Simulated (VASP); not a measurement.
# TePt in VASP: further runs, part 2 of 2

VASP 6.6.1.

## Step 4: Single point, r2SCAN+D3(BJ)

This run uses another cell than the first one, of 22.76 Å³/atom.

Contents of POSCAR:

```
TePt
1.0
    1.9861388726      1.1607473950      6.6739764641
   -1.9861388726      1.1607473950      6.6739764641
    0.0000000000     -2.2740906375      6.6658346231
Te Pt
2 2
Direct
    0.5964488529      0.5964488529      0.6011475711
    0.4035511471      0.4035511471      0.3988524289
    0.8694865882      0.8694865882      0.8711934709
    0.1305134118      0.1305134118      0.1288065291
```

Contents of INCAR.step1:

```
SYSTEM = TePt
  PREC = Accurate
  ENCUT = 550
  ISMEAR = -1
  SIGMA = 0.1
  LREAL = .FALSE.
  LASPH = .TRUE.
  NELM = 120
  NBANDS = 24
  GGA = PE
  ALGO = Normal
  EDIFF = 1E-5
  LWAVE = .TRUE.
  LCHARG = .FALSE.
  GGA_COMPAT = .FALSE.
```

Contents of INCAR.step2:

```
SYSTEM = TePt
  PREC = Accurate
  ENCUT = 550
  EDIFF = 1E-6
  ISMEAR = -1
  SIGMA = 0.1
  LREAL = .FALSE.
  LASPH = .TRUE.
  NELM = 120
  ALGO = Normal
  ISIF = 2
  LWAVE = .FALSE.
  LCHARG = .FALSE.
  METAGGA = R2SCAN
  LMIXTAU = .TRUE.
  IVDW = 12
  VDW_S6 = 1.0
  VDW_S8 = 0.78981345
  VDW_A1 = 0.49484001
  VDW_A2 = 5.73083694
  NBANDS = 24
  ISTART = 1
  GGA_COMPAT = .FALSE.
```

Contents of KPOINTS:

```
Automatic mesh
0
G
  6 6 6
  0 0 0
```

Potentials or basis: VASP PAW PBE potentials, release 64 (Te, Pt).

Command:

```bash
cat potpaw_PBE.64/Te/POTCAR potpaw_PBE.64/Pt/POTCAR > POTCAR
cp INCAR.step1 INCAR
mpirun -np 1 vasp_std > vasp.out
cp INCAR.step2 INCAR
mpirun -np 1 vasp_std > vasp.out
```

OUTCAR:

```text
SYSTEM = TePt
   PREC = Accurate
   ENCUT = 550
   EDIFF = 1E-6
   ISMEAR = -1
   LREAL = .FALSE.
   LASPH = .TRUE.
   NELM = 120
   ISIF = 2
   METAGGA = R2SCAN
   IVDW = 12
   ISTART = 1
 IVDW          = 12

 ion  position               nearest neighbor table
   1  0.596  0.596  0.601-   3 2.60   3 2.60   3 2.60   4 3.54   4 3.54   4 3.54   2 3.55   2 3.59
                             2 3.59
   2  0.404  0.404  0.399-   4 2.60   4 2.60   4 2.60   3 3.54   3 3.54   3 3.54   1 3.55   1 3.59
                             1 3.59
   3  0.869  0.869  0.871-   1 2.60   1 2.60   1 2.60   4 2.72   4 2.72   4 2.72   2 3.54   2 3.54
                             2 3.54
   4  0.131  0.131  0.129-   2 2.60   2 2.60   2 2.60   3 2.72   3 2.72   3 2.72   1 3.54   1 3.54
                             1 3.54

  LATTYP: Found a base centered monoclinic cell.
 ALAT       =     6.8696953642
 B/A-ratio  =     0.5782320081
 C/A-ratio  =     1.0252376475
 COS(beta)  =    -0.3206391091

  Lattice vectors:

 A1 = (   1.9861388726,   3.4348380325,   0.0081418410)
[... 177 lines left out ...]
  free energy    TOTEN  =      -155.40753290 eV

  energy without entropy =     -155.34176263  energy(sigma->0) =     -155.37464777

 E-fermi :   8.2340     XC(G=0): -11.5412

 val. band max:        8.2318070498   @ k =   0.3333   0.0000   0.1667
 cond. band min:       8.2653808019   @ k =   0.3333   0.1667  -0.0000
 fundamental gap:      0.0335737521
 Fermi energy:         8.2340055228

 k-point     1 :       0.0000    0.0000    0.0000
  band No.  band energies     occupation
      1      -5.5793      2.00000
      2      -3.9610      2.00000
      3       1.1985      2.00000
      4       2.5169      2.00000
      5       2.5216      2.00000
      6       3.1824      2.00000
[... 637 lines left out ...]
     23      16.0266      0.00000
     24      17.5786      0.00000

 [... further k-points ...]

------------------------ aborting loop because EDIFF is reached ----------------------------------------

 Edisp (eV)   -1.08140

 E8    (eV) :    -0.3904

  FORCE on cell =-STRESS in cart. coord.  units (eV):
  Direction    XX          YY          ZZ          XY          YZ          ZX
  --------------------------------------------------------------------------------------
  -------------------------------------------------------------------------------------
  Total      -0.05314     0.06508     0.19166     0.00000    -0.07638     0.00000
  in kB      -0.93535     1.14548     3.37351     0.00000    -1.34451     0.00000
  external pressure =        1.19 kB  Pullay stress =        0.00 kB

 VOLUME and BASIS-vectors are now :
 -----------------------------------------------------------------------------
  energy-cutoff  :      550.00
  volume of cell :       91.02
      direct lattice vectors                 reciprocal lattice vectors
     1.986138873  1.160747395  6.673976464     0.251744733  0.145449651  0.049621046
    -1.986138873  1.160747395  6.673976464    -0.251744733  0.145449651  0.049621046
     0.000000000 -2.274090638  6.665834623     0.000000000 -0.291254615  0.050655413

 POSITION                                       TOTAL-FORCE (eV/Angst)
 -----------------------------------------------------------------------------------
      0.00000      0.01759     11.96852         0.000000     -0.001411     -0.007419
      0.00000      0.02982      8.04527         0.000000      0.001411      0.007419
      0.00000      0.03734     17.41310         0.000000     -0.000638      0.034994
      0.00000      0.01007      2.60069         0.000000      0.000638     -0.034994
 -----------------------------------------------------------------------------------
    total drift:                                0.000000      0.000000      0.000000

  FREE ENERGIE OF THE ION-ELECTRON SYSTEM (eV)
  ---------------------------------------------------
  free  energy   TOTEN  =      -156.4889306465 eV

  energy  without entropy=     -156.4231603837  energy(sigma->0) =     -156.45604552
```

OUTCAR.step1:

```text
SYSTEM = TePt
   PREC = Accurate
   ENCUT = 550
   ISMEAR = -1
   LREAL = .FALSE.
   LASPH = .TRUE.
   NELM = 120
[... 882 lines left out ...]
      0.00000      0.02982      8.04527         0.000000      0.001915     -0.236845
      0.00000      0.03734     17.41310         0.000000      0.000540     -0.050511
      0.00000      0.01007      2.60069         0.000000     -0.000540      0.050511
 -----------------------------------------------------------------------------------
    total drift:                                0.000000      0.000000      0.000000

  FREE ENERGIE OF THE ION-ELECTRON SYSTEM (eV)
  ---------------------------------------------------
  free  energy   TOTEN  =       -19.8444006614 eV

  energy  without entropy=      -19.7774538751  energy(sigma->0) =      -19.81092727
```

OSZICAR.step1:

```text
N       E                     dE             d eps       ncg     rms          rms(c)
DAV:   1     0.170464401764E+03    0.17046E+03   -0.14544E+04  3264   0.124E+03
DAV:   2    -0.133018745406E+02   -0.18377E+03   -0.16988E+03  3864   0.230E+02
DAV:   3    -0.203656406706E+02   -0.70638E+01   -0.69554E+01  3992   0.449E+01
DAV:   4    -0.204578429935E+02   -0.92202E-01   -0.92174E-01  3856   0.561E+00
DAV:   5    -0.204596572231E+02   -0.18142E-02   -0.18142E-02  4096   0.749E-01    0.159E+01
DAV:   6    -0.199770122116E+02    0.48265E+00   -0.14419E+00  3536   0.960E+00    0.915E+00
DAV:   7    -0.198841467923E+02    0.92865E-01   -0.27668E-01  3384   0.478E+00    0.304E+00
DAV:   8    -0.198446797109E+02    0.39467E-01   -0.11357E-01  3648   0.285E+00    0.967E-01
DAV:   9    -0.198448547503E+02   -0.17504E-03   -0.11534E-02  3896   0.625E-01    0.339E-01
DAV:  10    -0.198444296999E+02    0.42505E-03   -0.24487E-03  3704   0.326E-01    0.135E-01
DAV:  11    -0.198443993052E+02    0.30395E-04   -0.11681E-04  3992   0.603E-02    0.613E-02
DAV:  12    -0.198444006614E+02   -0.13562E-05   -0.15402E-05  2552   0.275E-02
   1 F= -.19844401E+02 E0= -.19810927E+02  d E =-.669468E-01
```

Run time: 16 min. Hardware: 1 thread of Intel Xeon 6975P-C (Granite Rapids), shared host; peak memory 0.51 GiB.

Results:

| Quantity | Value |
| --- | --- |
| Free energy | -156.4889 eV |
| Pressure | 0.1 GPa |
| Largest force | 0.035 eV/Å |
| Band gap on the k mesh | zero (bands 16 and 17 overlap by 2.55 eV) |
| Dispersion energy per atom | -0.270 eV |

Forces on the atoms (eV/Å):
```
Te   0.000 -0.001 -0.007
Te   0.000  0.001  0.007
Pt   0.000 -0.001  0.035
Pt   0.000  0.001 -0.035
```

Caveat: the PAW data sets were made with another functional, which shifts forces and pressure a little; spin-orbit coupling is left out, which moves the levels of the heavy elements.

## Step 5: Single point, r2SCAN+D3(BJ)

This run uses another cell than the first one, of 22.76 Å³/atom.

Contents of POSCAR:

```
TePt
1.0
    1.9861388728      1.1607473955      6.6739764645
   -1.9861388728      1.1607473955      6.6739764645
    0.0000000000     -2.2740906371      6.6658346232
Te Pt
2 2
Direct
    0.5964488526      0.5964488526      0.6011475720
    0.4035511474      0.4035511474      0.3988524280
    0.8694865882      0.8694865882      0.8711934716
    0.1305134118      0.1305134118      0.1288065284
```

Contents of INCAR.step1:

```
PREC = Accurate ; ENCUT = 550
ISMEAR = -1 ; SIGMA = 0.1
LREAL = F ; LASPH = T
NELM = 120 ; NBANDS = 24
GGA = PE ; ALGO = Normal
EDIFF = 1E-5 ; LWAVE = T
LCHARG = F ; GGA_COMPAT = F
```

Contents of INCAR.step2:

```
PREC = Accurate ; ENCUT = 550
EDIFF = 1E-6 ; ISMEAR = -1
SIGMA = 0.1 ; LREAL = F
LASPH = T ; NELM = 120
ALGO = Normal ; ISIF = 2
LWAVE = F ; LCHARG = T
METAGGA = R2SCAN ; LMIXTAU = T
IVDW = 12 ; VDW_S6 = 1.0
VDW_S8 = 0.78981345 ; VDW_A1 = 0.49484001
VDW_A2 = 5.73083694 ; LELF = T
LVHAR = T ; NBANDS = 24
ISTART = 1 ; GGA_COMPAT = F
```

Contents of KPOINTS:

```
Automatic mesh
0
Gamma
  6 6 6
```

Potentials or basis: VASP PAW PBE potentials, release 64 (Te, Pt).

Command:

```bash
cat potpaw_PBE.64/Te/POTCAR potpaw_PBE.64/Pt/POTCAR > POTCAR
cp INCAR.step1 INCAR
mpirun -np 1 vasp_std > vasp.out
cp INCAR.step2 INCAR
mpirun -np 1 vasp_std > vasp.out
```

OUTCAR:

```text
PREC = Accurate
   ENCUT = 550
   EDIFF = 1E-6
   ISMEAR = -1
   LREAL = F
   LASPH = T
   NELM = 120
   ISIF = 2
   METAGGA = R2SCAN
   IVDW = 12
   ISTART = 1
 IVDW          = 12

 ion  position               nearest neighbor table
   1  0.596  0.596  0.601-   3 2.60   3 2.60   3 2.60   4 3.54   4 3.54   4 3.54   2 3.55   2 3.59
                             2 3.59
   2  0.404  0.404  0.399-   4 2.60   4 2.60   4 2.60   3 3.54   3 3.54   3 3.54   1 3.55   1 3.59
                             1 3.59
   3  0.869  0.869  0.871-   1 2.60   1 2.60   1 2.60   4 2.72   4 2.72   4 2.72   2 3.54   2 3.54
                             2 3.54
   4  0.131  0.131  0.129-   2 2.60   2 2.60   2 2.60   3 2.72   3 2.72   3 2.72   1 3.54   1 3.54
                             1 3.54

  LATTYP: Found a base centered monoclinic cell.
 ALAT       =     6.8696953644
 B/A-ratio  =     0.5782320081
 C/A-ratio  =     1.0252376475
 COS(beta)  =    -0.3206391090

  Lattice vectors:

 A1 = (   1.9861388728,   3.4348380326,   0.0081418413)
 A2 = (  -1.9861388728,   3.4348380326,   0.0081418413)
 A3 = (   0.0000000000,  -2.2740906371,   6.6658346232)

Analysis of symmetry for initial positions (statically):
=====================================================================
 Subroutine PRICEL returns:
 Original cell was already a primitive cell.

 Routine SETGRP: Setting up the symmetry group for a
 base centered monoclinic supercell.

 Subroutine GETGRP returns: Found  4 space group operations
 (whereof  4 operations were pure point group operations)
 out of a pool of  4 trial point group operations.

The static configuration has the point symmetry C_2h.

Analysis of symmetry for dynamics (positions and initial velocities):
=====================================================================
 Subroutine PRICEL returns:
 Original cell was already a primitive cell.

 Routine SETGRP: Setting up the symmetry group for a
 base centered monoclinic supercell.

 Subroutine GETGRP returns: Found  4 space group operations
 (whereof  4 operations were pure point group operations)
 out of a pool of  4 trial point group operations.

The dynamic configuration has the point symmetry C_2h.

 Subroutine INISYM returns: Found  4 space group operations
 (whereof  4 operations are pure point group operations),
 and found     1 'primitive' translations

----------------------------------------------------------------------------------------

                                     Primitive cell

  volume of cell :      91.0231

  direct lattice vectors                    reciprocal lattice vectors
     1.986138873  1.160747396  6.673976464     0.251744733  0.145449651  0.049621046
    -1.986138873  1.160747396  6.673976464    -0.251744733  0.145449651  0.049621046
     0.000000000 -2.274090637  6.665834623     0.000000000 -0.291254615  0.050655413

  length of vectors
     7.059323196  7.059323196  7.043070314     0.294946198  0.294946198  0.295626828

  position of ions in fractional coordinates (direct lattice)
     0.596448853  0.596448853  0.601147572
     0.403551147  0.403551147  0.398852428
     0.869486588  0.869486588  0.871193472
     0.130513412  0.130513412  0.128806528

[... 30 lines left out ...]

 Found     68 irreducible k-points:

 Following reciprocal coordinates:
            Coordinates               Weight
  0.000000  0.000000  0.000000      1.000000
  0.166667  0.000000  0.000000      4.000000
  0.333333 -0.000000  0.000000      4.000000
  0.500000 -0.000000  0.000000      2.000000
  0.166667  0.166667  0.000000      2.000000
  0.333333  0.166667  0.000000      4.000000
[... 16 lines left out ...]
 -0.333333  0.166667  0.166667      4.000000
 -0.166667  0.166667  0.166667      4.000000
 [... further k-points ...]
   k-points           NKPTS =     68   k-points in BZ     NKDIM =     68   number of bands    NBANDS=     24
   number of dos      NEDOS =    301   number of ions     NIONS =      4
   total plane-waves  NPLWV = 157464
   dimension x,y,z NGX =    54 NGY =   54 NGZ =   54
   dimension x,y,z NGXF=   108 NGYF=  108 NGZF=  108
   ions per type =               2   2
   NGX,Y,Z   is equivalent  to a cutoff of  12.72, 12.72, 12.75 a.u.
   NGXF,Y,Z  is equivalent  to a cutoff of  25.43, 25.43, 25.49 a.u.
 SYSTEM =  unknown system
   PREC   = accura    normal or accurate (medium, high low for compatibility)
   ISTART =      1    job   : 0-new  1-cont  2-samecut
   ICHARG =      0    charge: 1-file 2-atom 10-const
   ISPIN  =      1    spin polarized calculation?
   LNONCOLLINEAR =      F non collinear calculations
   LSORBIT =      F    spin-orbit coupling
   LASPH  =      T    aspherical Exc in radial PAW
   ENCUT  =  550.0 eV  40.42 Ry    6.36 a.u.  13.50 13.50 13.47*2*pi/ulx,y,z
   NELM   =    120;   NELMIN=  2; NELMDL=  0     # of ELM steps
   EDIFF  = 0.1E-05   stopping-criterion for ELM
   LREAL  =      F    real-space projection
   EDIFFG = 0.1E-04   stopping-criterion for IOM
   NSW    =      0    number of steps for IOM
   IBRION =     -1    ionic relax: 0-MD 1-quasi-New 2-CG
   NFREE  =      0    steps in history (QN), initial steepest desc. (CG)
   ISIF   =      2    stress and relaxation
   ISYM   =      2    0-nonsym 1-usesym 2-fastsym
   POTIM  = 0.5000    time-step for ionic-motion
   TEBEG  =    0.0;   TEEND  =   0.0 temperature during run
   PSTRESS=    0.0 pullay stress
   NELECT =      32.0000    total number of electrons
   NUPDOWN=      -1.0000    fix difference up-down
   EMIN   =  10.00;   EMAX   =-10.00  energy-range for DOS
   EFERMI =   0.00;   METHOD = LEGACY
   ISMEAR =    -1;   SIGMA  =   0.10  broadening in eV -4-tet -1-fermi 0-gaus
   EFERMI_NEDOS =   21; number of points for ismear=-14 and -15
   IALGO  =     38    algorithm
   IMIX   =      4    mixing-type and parameters
     AMIX     =   0.40;   BMIX     =  1.00
     AMIX_MAG =   1.60;   BMIX_MAG =  1.00
  volume/ion in A,a.u.               =      22.76       153.56
  Fermi-wavevector in a.u.,A,eV,Ry     =   1.155423  2.183433 18.163809  1.335002
  Thomas-Fermi vector in A             =   2.292052
   LORBIT       =      0    0 simple, 1 ext, 2 COOP (PROOUT), +10 PAW based schemes
   METAGGA = R2SCAN    functional components
   LHFCALC =     F    Hartree Fock is set to
   AEXX    =    0.0000 exact exchange contribution
   IVDW    =    12    specifies the selected vdW correction
   LEPSILON=     F    determine dielectric tensor
   LRPA    =     F    only Hartree local field effects (RPA)
 non-spin polarized calculation
  energy-cutoff  :      550.00
  volume of cell :       91.02
 maximum number of plane-waves:      2695
 NGX is ok and might be reduce to    54
   NGX = 27   NGY = 27   NGZ = 27

 number of electron      32.0000000 magnetization

 Free energy of the ion-electron system (eV)
  ---------------------------------------------------
  ext. energy  EPLUGINS =         0.00000000
  ---------------------------------------------------
  free energy    TOTEN  =      -155.40753290 eV

  energy without entropy =     -155.34176264  energy(sigma->0) =     -155.37464777

 E-fermi :   8.2340     XC(G=0): -11.5412

 val. band max:        8.2318070421   @ k =   0.3333  -0.0000   0.1667
 cond. band min:       8.2653808032   @ k =   0.3333   0.1667   0.0000
 fundamental gap:      0.0335737611
 Fermi energy:         8.2340055202

 k-point     1 :       0.0000    0.0000    0.0000
  band No.  band energies     occupation
      1      -5.5793      2.00000
      2      -3.9610      2.00000
      3       1.1985      2.00000
      4       2.5169      2.00000
      5       2.5216      2.00000
      6       3.1824      2.00000
[... 637 lines left out ...]
     23      16.0266      0.00000
     24      17.5786      0.00000

 [... further k-points ...]

------------------------ aborting loop because EDIFF is reached ----------------------------------------

 Edisp (eV)   -1.08140

 E8    (eV) :    -0.3904

  FORCE on cell =-STRESS in cart. coord.  units (eV):
  Direction    XX          YY          ZZ          XY          YZ          ZX
  --------------------------------------------------------------------------------------
  -------------------------------------------------------------------------------------
  Total      -0.05314     0.06508     0.19166     0.00000    -0.07638     0.00000
  in kB      -0.93535     1.14548     3.37351     0.00000    -1.34450     0.00000
  external pressure =        1.19 kB  Pullay stress =        0.00 kB

 VOLUME and BASIS-vectors are now :
 -----------------------------------------------------------------------------
  energy-cutoff  :      550.00
  volume of cell :       91.02
      direct lattice vectors                 reciprocal lattice vectors
     1.986138873  1.160747396  6.673976464     0.251744733  0.145449651  0.049621046
    -1.986138873  1.160747396  6.673976464    -0.251744733  0.145449651  0.049621046
     0.000000000 -2.274090637  6.665834623     0.000000000 -0.291254615  0.050655413

 POSITION                                       TOTAL-FORCE (eV/Angst)
 -----------------------------------------------------------------------------------
      0.00000      0.01759     11.96852         0.000000     -0.001411     -0.007419
      0.00000      0.02982      8.04527         0.000000      0.001411      0.007419
      0.00000      0.03734     17.41310         0.000000     -0.000638      0.034994
      0.00000      0.01007      2.60069         0.000000      0.000638     -0.034994
 -----------------------------------------------------------------------------------
    total drift:                               -0.000000     -0.000000      0.000000

  FREE ENERGIE OF THE ION-ELECTRON SYSTEM (eV)
  ---------------------------------------------------
  free  energy   TOTEN  =      -156.4889306471 eV

  energy  without entropy=     -156.4231603841  energy(sigma->0) =     -156.45604552
```

Wall time 14 min (1 thread of Intel Xeon 6975P-C (Granite Rapids), shared host); peak memory 0.52 GiB.

Results:

```yaml
Free_energy: -156.4889 eV
Pressure: 0.1 GPa
Largest_force: 0.035 eV/Å
Band_gap_on_the_k_mesh: zero (bands 16 and 17 overlap by 2.55 eV)
Dispersion_energy_per_atom: -0.270 eV
```

Forces on the atoms (eV/Å):
```
Te   0.000 -0.001 -0.007
Te   0.000  0.001  0.007
Pt   0.000 -0.001  0.035
Pt   0.000  0.001 -0.035
```

Caveat: the PAW data sets were made with another functional, which shifts forces and pressure a little; spin-orbit coupling is left out, which moves the levels of the heavy elements.
